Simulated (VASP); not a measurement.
Here is a VASP 6.6.1 calculation.

The input INCAR:

```
SYSTEM = Al12H3C
ALGO = Normal
EDIFF = 1E-6
ENCUT = 520
GGA = PE
GGA_COMPAT = .FALSE.
ISIF = 2
ISMEAR = -1
LASPH = .TRUE.
LCHARG = .TRUE.
LELF = .TRUE.
LREAL = .FALSE.
LVHAR = .TRUE.
LWAVE = .FALSE.
NBANDS = 36
NELM = 120
NELMDL = -8
PREC = Accurate
SIGMA = 0.05
```

KPOINTS

```
k-points
0
G
  3 3 1
  0 0 0
```

POSCAR

```
Al12H3C
1.0
    5.7275650000      0.0000000000      0.0000000000
    2.8637820000      4.9602170000      0.0000000000
    0.0000000000      0.0000000000     16.6765370000
Al C H
12 1 3
Direct
    0.1666666208      0.1666667003      0.0599644878
    0.6666667081      0.1666667003      0.0599644878
    0.1666666712      0.6666665995      0.0599644878
    0.6666667585      0.6666665995      0.0599644878
   -0.1535097471      0.3285477228      0.1980310421
    0.3414118999      0.3312260331      0.2015095220
   -0.1849607832      0.8434304386      0.1916232369
    0.3414756597      0.8294395185      0.2013313076
    0.0120107274      0.0007122672      0.3442997188
    0.5537690322     -0.0275667375      0.3475947674
    0.0116680796      0.4889556243      0.3447119747
    0.5159253253      0.4932596699      0.3335261391
    0.2304842318      0.1415671935      0.4198853155
    1.0529938822     -0.2724644910      0.2677770571
    0.2302618112      0.2941381395      0.4608578508
    0.2107504878      0.0001078582      0.4609531943
```

Potentials or basis: VASP PAW PBE potentials, release 64 (Al, C, H).

Launch:

```sh
$ cat potpaw_PBE.64/Al/POTCAR potpaw_PBE.64/C/POTCAR potpaw_PBE.64/H/POTCAR > POTCAR
$ mpirun -np 1 vasp_std > vasp.out
```

Question: Estimate the band gap on the k mesh.

Answer: Zero (an odd number of electrons rules out a gap without spin polarisation).

Question: Estimate the largest force.

Answer: 0.234 eV/Å.

Forces in eV/Å, atoms in the order of the input:
```
Al  -0.040  0.025  0.172
Al   0.080  0.187 -0.115
Al   0.059 -0.044  0.071
Al  -0.111 -0.159 -0.123
Al   0.008 -0.004 -0.006
Al   0.009 -0.005  0.006
Al  -0.001  0.009 -0.002
Al   0.004  0.001  0.005
Al   0.014  0.005  0.002
Al   0.008 -0.013 -0.022
Al  -0.007  0.003  0.012
Al   0.001 -0.005 -0.004
C   -0.013 -0.006 -0.039
H    0.004 -0.004  0.000
H   -0.002  0.020  0.023
H   -0.014 -0.009  0.020
```

Caveat: the k points lie up to 0.42 Å⁻¹ apart, too coarse for converged energies and pressures of a metal; there is no dipole correction, which matters where the two faces differ.

The PBE single point behind this (16 atoms in its input) took 2.9 min of wall time on one MPI rank of Intel Xeon 8481C. The host was shared with other jobs, which can slow a run.
